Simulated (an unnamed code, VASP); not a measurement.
# Two plane-wave programs on Al3H

The input INCAR:

```
  PREC = Accurate
  ENCUT = 600
  EDIFF = 1E-6
  ISMEAR = 0
  SIGMA = 0.1
  LREAL = F
  LASPH = T
  NELM = 80
  ALGO = Normal
  ISIF = 3
  LWAVE = F
  LCHARG = F
  GGA = PE
  IBRION = 2
  NSW = 90
  EDIFFG = -0.04
```

Contents of KPOINTS:

```
regular mesh
0
Gamma
  6 6 2
```

The input POSCAR:

```
Al3H
1.0
    2.9167509300      0.0000000000      0.0000000000
   -1.4583754600      2.5259804000      0.0000000000
    0.0000000000      0.0000000000      9.1166311200
Al H
3 1
Direct
    0.0000000000      0.0000000000      0.0000000000
    0.6666666700      0.3333333300      0.7309134000
    0.6666666700      0.3333333300      0.2690866000
    0.0000000000      0.0000000000      0.5000000000
```

Input for the unnamed code:

```yaml
crystal:
  lattice:
    - [2.91675093, 0.0, 0.0]
    - [-1.45837546, 2.5259804, 0.0]
    - [0.0, 0.0, 9.11663112]
  atoms:
    - { symbol: Al, position: [0.0, 0.0, 0.0] }
    - { symbol: Al, position: [0.66666667, 0.33333333, 0.7309134] }
    - { symbol: Al, position: [0.66666667, 0.33333333, 0.2690866] }
    - { symbol: H, position: [0.0, 0.0, 0.5] }
basis:
  ecutwfc: 420
kpoints:
  mp_grid: { grid: [6, 6, 2] }
hamiltonian:
  xc: pbe
scf:
  occupations: { method: gaussian, width: 0.1 }
  lower_state_search: "off"
output:
  forces: true
  stress: true
  eigenvalues: true
relax:
  adjacent_minimum: "off"
  f_tol: 0.04
  max_steps: 70
  cell: { stress_tol: 0.4 }
```

Change from the starting cell: species swapped into the Mg3Zn type (P-6m2, No. 187).

Alike in both runs: task relaxation of cell and atoms; functional PBE; k mesh 6 × 6 × 2; occupations gaussian, width 0.1 eV; no spin polarisation.

|  | VASP | unnamed code |
| --- | --- | --- |
| version | VASP 6.6.1 | unnamed code |
| potentials or method | VASP PAW PBE potentials, release 64 (Al, H), cutoff 600 eV | scalar-relativistic, plane waves, PAW |
| valence electrons in the cell | 10 | 10 |

The unnamed code gave:

- gap on the k mesh at the Fermi level, each at its own relaxed structure (eV): none
- relaxed volume (Å³/atom): 13.56
- relaxed length of the cell vector where the two differ most in proportion (Å): 8.181

**Question.** Which values does VASP return?

**Answer.** gap on the k mesh at the Fermi level, each at its own relaxed structure (eV): none; relaxed volume (Å³/atom): 13.53; relaxed length of the cell vector where the two differ most in proportion (Å): 8.170.

A gap of «none» marks a metal or a gap that the smearing closes.

The k mesh is coarse, so the values compare programs but aren't converged. Noted on VASP's run: the volume moved by over 15 %.

Cost of the runs:

- unnamed code: 7.9 s of wall time on 1 thread of an Arm Neoverse V2, started by `dft run input.yaml --threads 1 --pin off --max-ram 2560MiB --backend cpu --events-out ev --progress --plain --runs-dir out`.

Each run was timed once on a host shared with other jobs, which can slow it. The unnamed code's time covers its whole relaxation, of 8 steps. The unnamed code was a development build.
